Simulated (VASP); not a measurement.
Write the native input for VASP 6.6.1 that does the following.

```
Task                   : single point
Functional             : PBE
Potentials or basis    : VASP PAW PBE potentials, release 64 (Ni)
Cutoff                 : 600 eV
k mesh                 : 21 × 21 × 21
Occupations            : fermi-dirac, width 0.05 eV
Spin                   : no spin polarisation
Dipole correction      : no
Further INCAR settings : ALGO = Normal; EDIFF = 1e-06; NBANDS = 11
```

The structure of Ni lies in POSCAR:

```
Ni
1.0
    0.0000000000      1.7560872397      1.7560872397
    1.7560872397      0.0000000000      1.7560872397
    1.7560872397      1.7560872397      0.0000000000
Ni
1
Direct
    0.0000000000      0.0000000000      0.0000000000
```

One way to write it, as run:

INCAR

```
SYSTEM = Ni
ALGO = Normal
EDIFF = 1E-6
ENCUT = 600
GGA = PE
GGA_COMPAT = .False.
ISIF = 2
ISMEAR = -1
LASPH = .True.
LCHARG = .False.
LREAL = .False.
LWAVE = .False.
NBANDS = 11
NELM = 120
PREC = Accurate
SIGMA = 0.05
```

KPOINTS

```
k-points
0
Gamma
  21 21 21
  0 0 0
```

Potentials or basis: VASP PAW PBE potentials, release 64 (Ni).

The run is started by

```sh
$ cat potpaw_PBE.64/Ni/POTCAR > POTCAR
$ mpirun -np 1 vasp_std > vasp.out
```

Results of the run:

```json
{"Pressure": "-0.1 GPa", "Band gap on the k mesh": "zero (bands 5 and 6 overlap by 0.96 eV)"}
```

Caveat: the run has no spin polarisation.

It took 32 s on 1 thread of AMD EPYC 7R43 64-Core Processor (Zen 3), with other jobs on the host, peak memory 0.12 GiB.
